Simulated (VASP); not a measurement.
# ZnO (P1) in VASP: single point with PBEsol

Aim: the single point of ZnO with PBEsol.

Program: VASP 6.6.1. These are calculated values, not measurements. Logs are shortened: lines on timing, memory, paths and dates and some standing lists are left out, and cuts for length are marked.

## (1) The cell of the first run

The typed cell holds 4 atoms: a = 3.249 Å, b = 3.249 Å, c = 5.206 Å, α = 90.00°, β = 90.00°, γ = 120.00°.

## (2) Single point, PBEsol (atoms moved at random)

INCAR

```
SYSTEM = ZnO
ALGO = Normal ; EDIFF = 1E-6
ENCUT = 600 ; GGA = PS
GGA_COMPAT = .False. ; ISIF = 2
ISMEAR = -1 ; LASPH = .True.
LCHARG = .False. ; LREAL = .False.
LWAVE = .False. ; NBANDS = 26
NELM = 120 ; PREC = Accurate
SIGMA = 0.05
```

KPOINTS

```
k-points
0
Gamma
  9 9 5
  0 0 0
```

POSCAR

```
ZnO
1.0
    3.2493080000      0.0000000000      0.0000000000
   -1.6246540000      2.8139832727      0.0000000000
    0.0000000000      0.0000000000      5.2057090000
Zn O
2 2
Direct
    0.6695610000      0.3413150000     -0.0076450000
    0.3193350000      0.6515870000      0.5141600000
    0.3316920000      0.6765420000      0.8878760000
    0.6806100000      0.3351250000      0.3848630000
```

Potentials or basis: VASP PAW PBE potentials, release 64 (Zn, O).

Launch:

```console
cat potpaw_PBE.64/Zn/POTCAR potpaw_PBE.64/O/POTCAR > POTCAR
mpirun -np 1 vasp_std > vasp.out
```

OUTCAR:

```text
SYSTEM = ZnO
   EDIFF = 1E-6
   ENCUT = 600
   GGA = PS
   ISIF = 2
   ISMEAR = -1
   LASPH = .True.
   LREAL = .False.
   NELM = 120
   PREC = Accurate

 ion  position               nearest neighbor table
   1  0.670  0.341  0.992-   3 1.94   3 1.95   3 1.97   4 2.04
   2  0.319  0.652  0.514-   4 1.92   3 1.95   4 2.02   4 2.04
   3  0.332  0.677  0.888-   1 1.94   2 1.95   1 1.95   1 1.97
   4  0.681  0.335  0.385-   2 1.92   2 2.02   2 2.04   1 2.04

  LATTYP: Found a hexagonal cell.
 ALAT       =     3.2493080000
 C/A-ratio  =     1.6020977390

  Lattice vectors:

 A1 = (   3.2493080000,   0.0000000000,   0.0000000000)
 A2 = (  -1.6246540000,   2.8139832727,   0.0000000000)
 A3 = (   0.0000000000,   0.0000000000,   5.2057090000)

Analysis of symmetry for initial positions (statically):
=====================================================================
 Subroutine PRICEL returns:
 Original cell was already a primitive cell.

 Routine SETGRP: Setting up the symmetry group for a
 hexagonal supercell.

 Subroutine GETGRP returns: Found  1 space group operations
 (whereof  1 operations were pure point group operations)
 out of a pool of 24 trial point group operations.

The static configuration has the point symmetry C_1 .

Analysis of symmetry for dynamics (positions and initial velocities):
=====================================================================
 Subroutine PRICEL returns:
 Original cell was already a primitive cell.

 Routine SETGRP: Setting up the symmetry group for a
 hexagonal supercell.

 Subroutine GETGRP returns: Found  1 space group operations
 (whereof  1 operations were pure point group operations)
 out of a pool of 24 trial point group operations.

The dynamic configuration has the point symmetry C_1 .

 Subroutine INISYM returns: Found  1 space group operations
 (whereof  1 operations are pure point group operations),
 and found     1 'primitive' translations

----------------------------------------------------------------------------------------

                                     Primitive cell

  volume of cell :      47.5984

  direct lattice vectors                    reciprocal lattice vectors
     3.249308000  0.000000000  0.000000000     0.307757836  0.177684070  0.000000000
    -1.624654000  2.813983273  0.000000000     0.000000000  0.355368139  0.000000000
     0.000000000  0.000000000  5.205709000     0.000000000  0.000000000  0.192096792

  length of vectors
     3.249308000  3.249308000  5.205709000     0.355368139  0.355368139  0.192096792

  position of ions in fractional coordinates (direct lattice)
     0.669561000  0.341315000  0.992355000
     0.319335000  0.651587000  0.514160000
     0.331692000  0.676542000  0.887876000
     0.680610000  0.335125000  0.384863000

  ion indices of the primitive-cell ions
   primitive index   ion index
                 1           1
                 2           2
                 3           3
                 4           4

----------------------------------------------------------------------------------------

 KPOINTS: k-points

Automatic generation of k-mesh.
 Grid dimensions read from file:
 generate k-points for:    9    9    5

 Generating k-lattice:

  Cartesian coordinates                     Fractional coordinates (reciprocal lattice)
     0.034195315  0.019742674  0.000000000     0.111111111  0.000000000  0.000000000
     0.000000000  0.039485349  0.000000000     0.000000000  0.111111111  0.000000000
     0.000000000  0.000000000  0.038419358     0.000000000  0.000000000  0.200000000

  Length of vectors
     0.039485349  0.039485349  0.038419358

  Shift w.r.t. Gamma in fractional coordinates (k-lattice)
     0.000000000  0.000000000  0.000000000

 Subroutine IBZKPT returns following result:
 ===========================================

 Found    203 irreducible k-points:

 Following reciprocal coordinates:
            Coordinates               Weight
  0.000000  0.000000  0.000000      1.000000
  0.111111  0.000000  0.000000      2.000000
  0.000000  0.111111  0.000000      2.000000
 -0.111111  0.111111  0.000000      2.000000
  0.222222  0.000000  0.000000      2.000000
  0.000000  0.222222  0.000000      2.000000
[... 16 lines left out ...]
  0.333333  0.111111  0.000000      2.000000
 -0.111111  0.444444  0.000000      2.000000
 [... further k-points ...]
   k-points           NKPTS =    203   k-points in BZ     NKDIM =    203   number of bands    NBANDS=     26
   number of dos      NEDOS =    301   number of ions     NIONS =      4
   total plane-waves  NPLWV =  32928
   dimension x,y,z NGX =    28 NGY =   28 NGZ =   42
   dimension x,y,z NGXF=    56 NGYF=   56 NGZF=   84
   ions per type =               2   2
   NGX,Y,Z   is equivalent  to a cutoff of  14.33, 14.33, 13.41 a.u.
   NGXF,Y,Z  is equivalent  to a cutoff of  28.65, 28.65, 26.83 a.u.
 SYSTEM =  ZnO
   PREC   = accura    normal or accurate (medium, high low for compatibility)
   ISTART =      0    job   : 0-new  1-cont  2-samecut
   ICHARG =      2    charge: 1-file 2-atom 10-const
   ISPIN  =      1    spin polarized calculation?
   LNONCOLLINEAR =      F non collinear calculations
   LSORBIT =      F    spin-orbit coupling
   LASPH  =      T    aspherical Exc in radial PAW
   ENCUT  =  600.0 eV  44.10 Ry    6.64 a.u.   6.49  6.49 10.40*2*pi/ulx,y,z
   NELM   =    120;   NELMIN=  2; NELMDL= -5     # of ELM steps
   EDIFF  = 0.1E-05   stopping-criterion for ELM
   LREAL  =      F    real-space projection
   EDIFFG = 0.1E-04   stopping-criterion for IOM
   NSW    =      0    number of steps for IOM
   IBRION =     -1    ionic relax: 0-MD 1-quasi-New 2-CG
   NFREE  =      0    steps in history (QN), initial steepest desc. (CG)
   ISIF   =      2    stress and relaxation
   ISYM   =      2    0-nonsym 1-usesym 2-fastsym
   POTIM  = 0.5000    time-step for ionic-motion
   TEBEG  =    0.0;   TEEND  =   0.0 temperature during run
   PSTRESS=    0.0 pullay stress
   NELECT =      36.0000    total number of electrons
   NUPDOWN=      -1.0000    fix difference up-down
   EMIN   =  10.00;   EMAX   =-10.00  energy-range for DOS
   EFERMI =   0.00;   METHOD = LEGACY
   ISMEAR =    -1;   SIGMA  =   0.05  broadening in eV -4-tet -1-fermi 0-gaus
   EFERMI_NEDOS =   21; number of points for ismear=-14 and -15
   IALGO  =     38    algorithm
   IMIX   =      4    mixing-type and parameters
     AMIX     =   0.40;   BMIX     =  1.00
     AMIX_MAG =   1.60;   BMIX_MAG =  1.00
  volume/ion in A,a.u.               =      11.90        80.30
  Fermi-wavevector in a.u.,A,eV,Ry     =   1.491574  2.818667 30.270160  2.224794
  Thomas-Fermi vector in A             =   2.604212
   LORBIT       =      0    0 simple, 1 ext, 2 COOP (PROOUT), +10 PAW based schemes
   GGA     = PS    functional components
   LHFCALC =     F    Hartree Fock is set to
   AEXX    =    0.0000 exact exchange contribution
   IVDW    =     0    specifies the selected vdW correction
   LEPSILON=     F    determine dielectric tensor
   LRPA    =     F    only Hartree local field effects (RPA)
 non-spin polarized calculation
  energy-cutoff  :      600.00
  volume of cell :       47.60
 maximum number of plane-waves:      1605
 NGX is ok and might be reduce to    28
   NGX = 13   NGY = 13   NGZ = 21

 number of electron      36.0000004 magnetization

 Free energy of the ion-electron system (eV)
  ---------------------------------------------------
  ext. energy  EPLUGINS =         0.00000000
  ---------------------------------------------------
  free energy    TOTEN  =       -19.33969034 eV

  energy without entropy =      -19.33967831  energy(sigma->0) =      -19.33968432

 E-fermi :   1.4400     XC(G=0): -11.1843

 val. band max:        1.0760220425   @ k =   0.0000   0.0000   0.0000
 cond. band min:       1.7311207134   @ k =   0.0000   0.0000   0.0000
 fundamental gap:      0.6550986709
 Fermi energy:         1.4400018327

 k-point     1 :       0.0000    0.0000    0.0000
  band No.  band energies     occupation
      1     -17.1406      2.00000
      2     -16.1224      2.00000
      3      -4.9034      2.00000
      4      -4.8727      2.00000
      5      -4.7997      2.00000
      6      -4.4885      2.00000
[... 18 lines left out ...]
     25      15.0767      0.00000
     26      15.3059      0.00000

 k-point     2 :       0.1111    0.0000    0.0000
  band No.  band energies     occupation
      1     -17.0760      2.00000
      2     -16.0869      2.00000
      3      -4.9643      2.00000
      4      -4.8187      2.00000
      5      -4.7367      2.00000
      6      -4.4534      2.00000
[... 18 lines left out ...]
     25      15.0324      0.00000
     26      15.2250      0.00000

 k-point     3 :       0.0000    0.1111    0.0000
  band No.  band energies     occupation
      1     -17.0766      2.00000
      2     -16.0876      2.00000
      3      -4.9433      2.00000
      4      -4.8314      2.00000
      5      -4.7474      2.00000
      6      -4.4591      2.00000
[... 18 lines left out ...]
     25      15.1744      0.00000
     26      15.2926      0.00000

 k-point     4 :      -0.1111    0.1111    0.0000
  band No.  band energies     occupation
      1     -17.0772      2.00000
      2     -16.0869      2.00000
      3      -4.9400      2.00000
      4      -4.8531      2.00000
      5      -4.7315      2.00000
      6      -4.4615      2.00000
[... 18 lines left out ...]
     25      15.1542      0.00000
     26      15.4110      0.00000
[... 496 lines left out ...]
      1     -16.7738      2.00000
      2     -15.9285      2.00000
      3      -5.1078      2.00000
      4      -4.7088      2.00000
      5      -4.4547      2.00000
      6      -4.4081      2.00000
[... 18 lines left out ...]
     25      13.9582      0.00000
     26      15.6465      0.00000

 k-point    23 :       0.3333    0.1111    0.0000
  band No.  band energies     occupation
      1     -16.5974      2.00000
      2     -15.8496      2.00000
      3      -5.1089      2.00000
      4      -4.5643      2.00000
      5      -4.4431      2.00000
      6      -4.2685      2.00000
[... 18 lines left out ...]
     25      13.5191      0.00000
     26      14.9740      0.00000

 k-point    24 :      -0.1111    0.4444    0.0000
  band No.  band energies     occupation
      1     -16.6042      2.00000
      2     -15.8529      2.00000
      3      -5.0805      2.00000
      4      -4.5924      2.00000
      5      -4.4931      2.00000
      6      -4.2783      2.00000
[... 18 lines left out ...]
     25      13.6149      0.00000
     26      15.2427      0.00000

 [... further k-points ...]

------------------------ aborting loop because EDIFF is reached ----------------------------------------

  FORCE on cell =-STRESS in cart. coord.  units (eV):
  Direction    XX          YY          ZZ          XY          YZ          ZX
  --------------------------------------------------------------------------------------
  -------------------------------------------------------------------------------------
  Total        0.1933392     -0.2743944     -0.1063610      0.6413553      0.2538620      0.2370510
  in kB        6.5078618     -9.2362040     -3.5801464     21.5882274      8.5450770      7.9792153
  external PRESSURE =      -2.1028295 kB  Pullay stress =       0.0000000 kB

 VOLUME and BASIS-vectors are now :
 -----------------------------------------------------------------------------
  energy-cutoff  :      600.00
  volume of cell :       47.60
      direct lattice vectors                 reciprocal lattice vectors
     3.249308000  0.000000000  0.000000000     0.307757836  0.177684070  0.000000000
    -1.624654000  2.813983273  0.000000000     0.000000000  0.355368139  0.000000000
     0.000000000  0.000000000  5.205709000     0.000000000  0.000000000  0.192096792

 POSITION                                       TOTAL-FORCE (eV/Angst)
 -----------------------------------------------------------------------------------
      1.62109      0.96045      5.16591        -0.142568      0.014895      0.858202
     -0.02099      1.83355      2.67657         0.495311      0.341511     -0.777160
     -0.02138      1.90378      4.62202         0.207076     -0.047548      0.032597
      1.66705      0.94304      2.00348        -0.559819     -0.308859     -0.113639
 -----------------------------------------------------------------------------------
    total drift:                                0.000129      0.000034     -0.001725

  FREE ENERGIE OF THE ION-ELECTRON SYSTEM (eV)
  ---------------------------------------------------
  free  energy   TOTEN  =       -19.3396903406 eV

  energy  without entropy=      -19.3396783089  energy(sigma->0) =      -19.33968432
```

It took 7.1 min on 1 thread of Oxide Virtual Turin-like, shared host; peak memory 0.32 GiB.

What came out:

```yaml
Free_energy: -19.3397 eV
Pressure: -0.2 GPa
Largest_force: 0.983 eV/Å
Band_gap_on_the_k_mesh: 0.66 eV
```

Forces on the atoms (eV/Å):
```
Zn  -0.143  0.015  0.858
Zn   0.495  0.342 -0.777
O    0.207 -0.048  0.033
O   -0.560 -0.309 -0.114
```

Levels at points of the mesh, in eV from the valence-band top:
```
           k point  band 15  band 16  band 17  band 18  band 19  band 20  band 21  band 22
(0.00, 0.00, 0.00)    -0.78    -0.13    -0.01     0.00     0.66     5.07     8.09    12.55
```

Caveat: the cell differs from its parent crystal (atoms moved at random); semilocal functionals underestimate gaps, and a narrow one can read as zero; the PAW data sets were made with another functional, which shifts forces and pressure a little.
